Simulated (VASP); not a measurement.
# Ge (Fd-3m) in VASP: single point with PBE

Aim: the single point of Ge with PBE.

All numbers are computed with VASP 6.6.1; they aren't measurements. Logs are shortened: lines on timing, memory, paths and dates and some standing lists are left out, and cuts for length are marked.

**1. The cell of the first run**

Symmetry: Fd-3m, No. 227, cubic system. Conventional cell: a = 5.761 Å, b = 5.761 Å, c = 5.761 Å, α = 90.00°, β = 90.00°, γ = 90.00°. Within 3.3 Å of Ge (site symmetry -43m) lie 4 Ge at 2.49 Å.

**2. Single point, PBE**

INCAR reads:

```
SYSTEM = Ge
ALGO = Normal
EDIFF = 1E-6
ENCUT = 500
GGA = PE
GGA_COMPAT = .False.
ISIF = 2
ISMEAR = 0
LASPH = .True.
LCHARG = .True.
LELF = .True.
LREAL = .False.
LVHAR = .True.
LWAVE = .False.
NBANDS = 21
NELM = 120
PREC = Accurate
SIGMA = 0.1
```

KPOINTS reads:

```
k-points
0
Gamma
  12 12 12
  0 0 0
```

POSCAR reads:

```
Ge
1.0
    0.0000000000      2.8805272993      2.8805272993
    2.8805272993      0.0000000000      2.8805272993
    2.8805272993      2.8805272993      0.0000000000
Ge
2
Direct
    0.0000000000      0.0000000000      0.0000000000
    0.2500000000      0.2500000000      0.2500000000
```

Potentials or basis: VASP PAW PBE potentials, release 64 (Ge_d).

The run is started by

```sh
cat potpaw_PBE.64/Ge_d/POTCAR > POTCAR
mpirun -np 1 vasp_std > vasp.out
```

OUTCAR:

```text
SYSTEM = Ge
   EDIFF = 1E-6
   ENCUT = 500
   GGA = PE
   ISIF = 2
   ISMEAR = 0
   LASPH = .True.
   LREAL = .False.
   NELM = 120
   PREC = Accurate

 ion  position               nearest neighbor table
   1  0.000  0.000  0.000-   2 2.49   2 2.49   2 2.49   2 2.49
   2  0.250  0.250  0.250-   1 2.49   1 2.49   1 2.49   1 2.49

  LATTYP: Found a face centered cubic cell.
 ALAT       =     5.7610545986

  Lattice vectors:

 A1 = (   0.0000000000,   2.8805272993,   2.8805272993)
 A2 = (   2.8805272993,   0.0000000000,   2.8805272993)
 A3 = (   2.8805272993,   2.8805272993,   0.0000000000)

Analysis of symmetry for initial positions (statically):
=====================================================================
 Subroutine PRICEL returns:
 Original cell was already a primitive cell.

 Routine SETGRP: Setting up the symmetry group for a
 face centered cubic supercell.

 Subroutine GETGRP returns: Found 48 space group operations
 (whereof 24 operations were pure point group operations)
 out of a pool of 48 trial point group operations.

The static configuration has the point symmetry T_d .
 The point group associated with its full space group is O_h .

Analysis of symmetry for dynamics (positions and initial velocities):
=====================================================================
 Subroutine PRICEL returns:
 Original cell was already a primitive cell.

 Routine SETGRP: Setting up the symmetry group for a
 face centered cubic supercell.

 Subroutine GETGRP returns: Found 48 space group operations
 (whereof 24 operations were pure point group operations)
 out of a pool of 48 trial point group operations.

The dynamic configuration has the point symmetry T_d .
 The point group associated with its full space group is O_h .

 Subroutine INISYM returns: Found 48 space group operations
 (whereof 24 operations are pure point group operations),
 and found     1 'primitive' translations

----------------------------------------------------------------------------------------

                                     Primitive cell

  volume of cell :      47.8020

  direct lattice vectors                    reciprocal lattice vectors
     0.000000000  2.880527299  2.880527299    -0.173579330  0.173579330  0.173579330
     2.880527299  0.000000000  2.880527299     0.173579330 -0.173579330  0.173579330
     2.880527299  2.880527299  0.000000000     0.173579330  0.173579330 -0.173579330

  length of vectors
     4.073680773  4.073680773  4.073680773     0.300648220  0.300648220  0.300648220

  position of ions in fractional coordinates (direct lattice)
     0.000000000  0.000000000  0.000000000
     0.250000000  0.250000000  0.250000000

  ion indices of the primitive-cell ions
   primitive index   ion index
                 1           1
                 2           2

----------------------------------------------------------------------------------------

 KPOINTS: k-points

Automatic generation of k-mesh.
 Grid dimensions read from file:
 generate k-points for:   12   12   12

 Generating k-lattice:

  Cartesian coordinates                     Fractional coordinates (reciprocal lattice)
    -0.014464944  0.014464944  0.014464944     0.083333333  0.000000000  0.000000000
     0.014464944 -0.014464944  0.014464944     0.000000000  0.083333333  0.000000000
     0.014464944  0.014464944 -0.014464944     0.000000000  0.000000000  0.083333333

  Length of vectors
     0.025054018  0.025054018  0.025054018

  Shift w.r.t. Gamma in fractional coordinates (k-lattice)
     0.000000000  0.000000000  0.000000000

 Subroutine IBZKPT returns following result:
 ===========================================

 Found     72 irreducible k-points:

 Following reciprocal coordinates:
            Coordinates               Weight
  0.000000  0.000000  0.000000      1.000000
  0.083333  0.000000  0.000000      8.000000
  0.166667  0.000000  0.000000      8.000000
  0.250000  0.000000  0.000000      8.000000
  0.333333  0.000000  0.000000      8.000000
  0.416667  0.000000  0.000000      8.000000
[... 16 lines left out ...]
  0.500000  0.166667  0.000000     24.000000
 -0.416667  0.166667  0.000000     24.000000
 [... further k-points ...]
   k-points           NKPTS =     72   k-points in BZ     NKDIM =     72   number of bands    NBANDS=     21
   number of dos      NEDOS =    301   number of ions     NIONS =      2
   total plane-waves  NPLWV =  27000
   dimension x,y,z NGX =    30 NGY =   30 NGZ =   30
   dimension x,y,z NGXF=    60 NGYF=   60 NGZF=   60
   ions per type =               2
   NGX,Y,Z   is equivalent  to a cutoff of  12.24, 12.24, 12.24 a.u.
   NGXF,Y,Z  is equivalent  to a cutoff of  24.49, 24.49, 24.49 a.u.
 SYSTEM =  Ge
   PREC   = accura    normal or accurate (medium, high low for compatibility)
   ISTART =      0    job   : 0-new  1-cont  2-samecut
   ICHARG =      2    charge: 1-file 2-atom 10-const
   ISPIN  =      1    spin polarized calculation?
   LNONCOLLINEAR =      F non collinear calculations
   LSORBIT =      F    spin-orbit coupling
   LASPH  =      T    aspherical Exc in radial PAW
   ENCUT  =  500.0 eV  36.75 Ry    6.06 a.u.   7.43  7.43  7.43*2*pi/ulx,y,z
   NELM   =    120;   NELMIN=  2; NELMDL= -5     # of ELM steps
   EDIFF  = 0.1E-05   stopping-criterion for ELM
   LREAL  =      F    real-space projection
   EDIFFG = 0.1E-04   stopping-criterion for IOM
   NSW    =      0    number of steps for IOM
   IBRION =     -1    ionic relax: 0-MD 1-quasi-New 2-CG
   NFREE  =      0    steps in history (QN), initial steepest desc. (CG)
   ISIF   =      2    stress and relaxation
   ISYM   =      2    0-nonsym 1-usesym 2-fastsym
   POTIM  = 0.5000    time-step for ionic-motion
   TEBEG  =    0.0;   TEEND  =   0.0 temperature during run
   PSTRESS=    0.0 pullay stress
   NELECT =      28.0000    total number of electrons
   NUPDOWN=      -1.0000    fix difference up-down
   EMIN   =  10.00;   EMAX   =-10.00  energy-range for DOS
   EFERMI =   0.00;   METHOD = LEGACY
   ISMEAR =     0;   SIGMA  =   0.10  broadening in eV -4-tet -1-fermi 0-gaus
   EFERMI_NEDOS =   21; number of points for ismear=-14 and -15
   IALGO  =     38    algorithm
   IMIX   =      4    mixing-type and parameters
     AMIX     =   0.40;   BMIX     =  1.00
     AMIX_MAG =   1.60;   BMIX_MAG =  1.00
  volume/ion in A,a.u.               =      23.90       161.29
  Fermi-wavevector in a.u.,A,eV,Ry     =   1.369763  2.588477 25.527950  1.876251
  Thomas-Fermi vector in A             =   2.495610
   LORBIT       =      0    0 simple, 1 ext, 2 COOP (PROOUT), +10 PAW based schemes
   GGA     = PE    functional components
   LHFCALC =     F    Hartree Fock is set to
   AEXX    =    0.0000 exact exchange contribution
   IVDW    =     0    specifies the selected vdW correction
   LEPSILON=     F    determine dielectric tensor
   LRPA    =     F    only Hartree local field effects (RPA)
 non-spin polarized calculation
 Gauss-broadening in eV      SIGMA  =   0.10
  energy-cutoff  :      500.00
  volume of cell :       47.80
 maximum number of plane-waves:      1243
 NGX is ok and might be reduce to    30

 number of electron      27.9999979 magnetization

 Free energy of the ion-electron system (eV)
  ---------------------------------------------------
  ext. energy  EPLUGINS =         0.00000000
  ---------------------------------------------------
  free energy    TOTEN  =        -9.03577919 eV

  energy without entropy =       -9.03533627  energy(sigma->0) =       -9.03555773

 E-fermi :   4.4571     XC(G=0):  -9.6702

 val. band max:        4.3232987285   @ k =   0.0833   0.0000   0.0000
 cond. band min:       4.4776744616   @ k =   0.0000   0.0000   0.0000
 fundamental gap:      0.1543757331
 Fermi energy:         4.4571316662

 k-point     1 :       0.0000    0.0000    0.0000
  band No.  band energies     occupation
      1     -20.2688      2.00000
      2     -20.2688      2.00000
      3     -20.2688      2.00000
      4     -20.2367      2.00000
      5     -20.2367      2.00000
      6     -20.0537      2.00000
[... 13 lines left out ...]
     20      13.8166      0.00000
     21      13.8166      0.00000

 k-point     2 :       0.0833    0.0000    0.0000
  band No.  band energies     occupation
      1     -20.2724      2.00000
      2     -20.2724      2.00000
      3     -20.2678      2.00000
      4     -20.2317      2.00000
      5     -20.2317      2.00000
      6     -20.0603      2.00000
[... 13 lines left out ...]
     20      13.2886      0.00000
     21      13.2886      0.00000

 k-point     3 :       0.1667    0.0000    0.0000
  band No.  band energies     occupation
      1     -20.2790      2.00000
      2     -20.2790      2.00000
      3     -20.2650      2.00000
      4     -20.2218      2.00000
      5     -20.2218      2.00000
      6     -20.0695      2.00000
[... 13 lines left out ...]
     20      12.7557      0.00000
     21      12.7557      0.00000

 k-point     4 :       0.2500    0.0000    0.0000
  band No.  band energies     occupation
      1     -20.2845      2.00000
      2     -20.2845      2.00000
      3     -20.2611      2.00000
      4     -20.2122      2.00000
      5     -20.2122      2.00000
      6     -20.0773      2.00000
[... 13 lines left out ...]
     20      12.7258      0.00000
     21      12.7258      0.00000

 k-point     5 :       0.3333    0.0000    0.0000
  band No.  band energies     occupation
      1     -20.2880      2.00000
      2     -20.2880      2.00000
      3     -20.2571      2.00000
      4     -20.2052      2.00000
      5     -20.2052      2.00000
      6     -20.0824      2.00000
[... 13 lines left out ...]
     20      13.3189      0.00000
     21      13.3189      0.00000

 k-point     6 :       0.4167    0.0000    0.0000
  band No.  band energies     occupation
      1     -20.2897      2.00000
      2     -20.2897      2.00000
      3     -20.2541      2.00000
      4     -20.2014      2.00000
      5     -20.2014      2.00000
      6     -20.0849      2.00000
[... 13 lines left out ...]
     20      14.4120      0.00000
     21      14.4120      0.00000

 k-point     7 :       0.5000    0.0000    0.0000
  band No.  band energies     occupation
      1     -20.2902      2.00000
      2     -20.2902      2.00000
      3     -20.2530      2.00000
      4     -20.2003      2.00000
      5     -20.2003      2.00000
      6     -20.0855      2.00000
[... 13 lines left out ...]
     20      14.9253      0.00000
     21      15.4185      0.00000
[... 291 lines left out ...]
      1     -20.2861      2.00000
      2     -20.2817      2.00000
      3     -20.2692      2.00000
      4     -20.2150      2.00000
      5     -20.1923      2.00000
      6     -20.1113      2.00000
[... 13 lines left out ...]
     20      13.5405      0.00000
     21      14.2901      0.00000

 k-point    21 :       0.3333    0.1667    0.0000
  band No.  band energies     occupation
      1     -20.2945      2.00000
      2     -20.2863      2.00000
      3     -20.2590      2.00000
      4     -20.2055      2.00000
      5     -20.1827      2.00000
      6     -20.1200      2.00000
[... 13 lines left out ...]
     20      14.0036      0.00000
     21      14.5838      0.00000

 k-point    22 :       0.4167    0.1667    0.0000
  band No.  band energies     occupation
      1     -20.3009      2.00000
      2     -20.2902      2.00000
      3     -20.2478      2.00000
      4     -20.1967      2.00000
      5     -20.1789      2.00000
      6     -20.1218      2.00000
[... 13 lines left out ...]
     20      14.2956      0.00000
     21      15.3972      0.00000

 k-point    23 :       0.5000    0.1667    0.0000
  band No.  band energies     occupation
      1     -20.3044      2.00000
      2     -20.2933      2.00000
      3     -20.2384      2.00000
      4     -20.1890      2.00000
      5     -20.1818      2.00000
      6     -20.1160      2.00000
[... 13 lines left out ...]
     20      15.1358      0.00000
     21      15.4478      0.00000

 k-point    24 :      -0.4167    0.1667    0.0000
  band No.  band energies     occupation
      1     -20.3046      2.00000
      2     -20.2953      2.00000
      3     -20.2336      2.00000
      4     -20.1897      2.00000
      5     -20.1835      2.00000
      6     -20.1044      2.00000
[... 13 lines left out ...]
     20      13.9743      0.00000
     21      14.5880      0.00000

 [... further k-points ...]

------------------------ aborting loop because EDIFF is reached ----------------------------------------

  FORCE on cell =-STRESS in cart. coord.  units (eV):
  Direction    XX          YY          ZZ          XY          YZ          ZX
  --------------------------------------------------------------------------------------
  -------------------------------------------------------------------------------------
  Total       -0.0290082     -0.0290082     -0.0290082      0.0000000     -0.0000000     -0.0000000
  in kB       -0.9722673     -0.9722673     -0.9722673      0.0000000     -0.0000000     -0.0000000
  external PRESSURE =      -0.9722673 kB  Pullay stress =       0.0000000 kB

 VOLUME and BASIS-vectors are now :
 -----------------------------------------------------------------------------
  energy-cutoff  :      500.00
  volume of cell :       47.80
      direct lattice vectors                 reciprocal lattice vectors
     0.000000000  2.880527299  2.880527299    -0.173579330  0.173579330  0.173579330
     2.880527299  0.000000000  2.880527299     0.173579330 -0.173579330  0.173579330
     2.880527299  2.880527299  0.000000000     0.173579330  0.173579330 -0.173579330

 POSITION                                       TOTAL-FORCE (eV/Angst)
 -----------------------------------------------------------------------------------
      0.00000      0.00000      0.00000        -0.000000     -0.000000     -0.000000
      1.44026      1.44026      1.44026         0.000000      0.000000      0.000000
 -----------------------------------------------------------------------------------
    total drift:                                0.000000      0.000000      0.000000

  FREE ENERGIE OF THE ION-ELECTRON SYSTEM (eV)
  ---------------------------------------------------
  free  energy   TOTEN  =        -9.0357791855 eV

  energy  without entropy=       -9.0353362727  energy(sigma->0) =       -9.03555773
```

It took 59 s on 1 thread of Intel Xeon 8481C, shared host; peak memory 0.2 GiB.

Results:

```yaml
Free_energy: -9.0358 eV
Pressure: -0.1 GPa
Band_gap_on_the_k_mesh: zero (filled and empty bands touch)
```

Caveat: semilocal functionals underestimate gaps, and a narrow one can read as zero.

The gap in the log of VASP goes by the Fermi energy; the results here count the filled bands.